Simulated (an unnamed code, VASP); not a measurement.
# One calculation of LiNbO3, two programs

```
CELL_PARAMETERS angstrom
3.87417 0.00000 0.00000
0.00000 3.93317 0.00000
0.00000 0.00000 3.93317
ATOMIC_POSITIONS crystal
Li 0.00000 0.00000 0.00000
Nb 0.50000 0.50000 0.50000
O 0.50000 0.50000 0.00000
O 0.50000 0.00000 0.50000
O 0.00000 0.50000 0.50000
```

Change from the starting cell: uniaxial_x strain -1.5%.

Alike in both runs: task single point; functional HSE06; k mesh 4 × 4 × 4; no spin polarisation.

|  | VASP | unnamed code |
| --- | --- | --- |
| version | VASP 6.6.1 | unnamed code |
| potentials or method | VASP PAW PBE potentials, release 64 (Li_sv, Nb_sv, O) | plane waves, PAW |
| plane-wave cutoff (eV) | 520 | 420 |
| occupations | gaussian, width 0.01 eV | fixed |
| valence electrons in the cell | 34 | 34 |

```csv
,VASP,unnamed code,unnamed code less VASP
gap on the k mesh at the Fermi level (eV),3.00,3.02,+0.027
```

The unnamed code's warnings: stress exchange threshold loose, stress scf threshold loose.

Noted on VASP's run: the cutoff is under 1.25 times that of the potentials, so the pressure is a little rough.
